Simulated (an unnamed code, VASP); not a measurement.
# One calculation of PtSe2, two programs

Contents of POSCAR:

```
PtSe2
1.0
    3.7027862415      0.0185139312      0.0000000000
   -1.8353595860      3.1974499843      0.0000000000
    0.0000000000      0.0000000000     30.0620632936
Pt Se
1 2
Direct
    0.0000000000      0.0000000000      0.2993806484
    0.3351438058      0.6666548369      0.3432368256
    0.6648561942      0.3333451631      0.2555244711
```

INCAR.step1

```
SYSTEM = PtSe2
  PREC = Accurate
  ENCUT = 520
  ISMEAR = 0
  SIGMA = 0.01
  LREAL = .FALSE.
  LASPH = .TRUE.
  NELM = 100
  LDIPOL = .TRUE.
  IDIPOL = 3
  DIPOL = 0.5 0.5 0.299
  NBANDS = 18
  GGA = PE
  ALGO = Normal
  EDIFF = 1E-4
  LWAVE = .TRUE.
  LCHARG = .FALSE.
```

The input INCAR.step2:

```
SYSTEM = PtSe2
  PREC = Accurate
  ENCUT = 520
  EDIFF = 1E-6
  ISMEAR = 0
  SIGMA = 0.01
  LREAL = .FALSE.
  LASPH = .TRUE.
  NELM = 100
  ALGO = Normal
  ISIF = 2
  LWAVE = .FALSE.
  LCHARG = .FALSE.
  LDIPOL = .TRUE.
  IDIPOL = 3
  DIPOL = 0.5 0.5 0.299
  METAGGA = R2SCAN
  LMIXTAU = .TRUE.
  NBANDS = 18
  ISTART = 1
```

File KPOINTS:

```
Automatic mesh
0
G
  12 12 1
  0 0 0
```

Input for the unnamed code:

```yaml
crystal:
  lattice:
    - [3.7027862415, 0.0185139312, 0.0]
    - [-1.835359586, 3.1974499843, 0.0]
    - [0.0, 0.0, 30.0620632936]
  atoms:
    - { symbol: Pt, position: [0.0, 0.0, 0.2993806484] }
    - { symbol: Se, position: [0.3351438058, 0.6666548369, 0.3432368256] }
    - { symbol: Se, position: [0.6648561942, 0.3333451631, 0.2555244711] }
  periodic: [true, true, false]
kpoints:
  mp_grid: { grid: [12, 12, 1] }
  band_path:
    path:
      - [0.0, 0.0, 0.0]
      - [0.5, 0.0, 0.0]
      - [0.3333333333, 0.3333333333, 0.0]
      - [0.2, 0.0, 0.0]
      - [-0.057292, -0.020833, 0.0]
      - [0.229167, 0.002604, 0.0]
    npoints: 1
hamiltonian:
  xc: r2scan
scf:
  occupations: { method: fixed }
  n_extra_bands: 4
output:
  forces: true
  stress: true
  eigenvalues: true
```

Change from the starting cell: shear_xy strain +1.0%.

Alike in both runs: task single point; functional r2SCAN; k mesh 12 × 12 × 1; no spin polarisation.

|  | VASP | unnamed code |
| --- | --- | --- |
| version | VASP 6.6.1 | unnamed code |
| potentials or method | VASP PAW PBE potentials, release 64 (Pt, Se) | plane waves, PAW |
| plane-wave cutoff (eV) | 520 | 500 |
| occupations | gaussian, width 0.01 eV | fixed |
| valence electrons in the cell | 22 | 50 |

|  | VASP | unnamed code | unnamed code less VASP |
| --- | --- | --- | --- |
| gap on the k mesh at the Fermi level (eV) | 1.56 | 1.57 | +0.011 |
| rms of the force components (eV/Å) | 0.004 | 0.000 | -0.0039 |

VASP's potentials were made for PBE, not for r2SCAN. Atom by atom the forces differ by 0.005 eV/Å (rms over components). VASP's potentials hold 22 valence electrons a cell and the unnamed code's 50, so a difference there can come from the potentials and not from the codes.

Spin-orbit coupling is off throughout.

How long it took:

- unnamed code: 34 s of wall time on 4 threads of an Arm Neoverse V2, started by `dft run input.yaml --threads 4 --pin off --max-ram 5529MiB --backend cpu --events-out ev --progress --plain --runs-dir out`.

Each run was timed once on a host shared with other jobs, which can slow it. A run may also have computed things that aren't shown. The unnamed code was a development build.
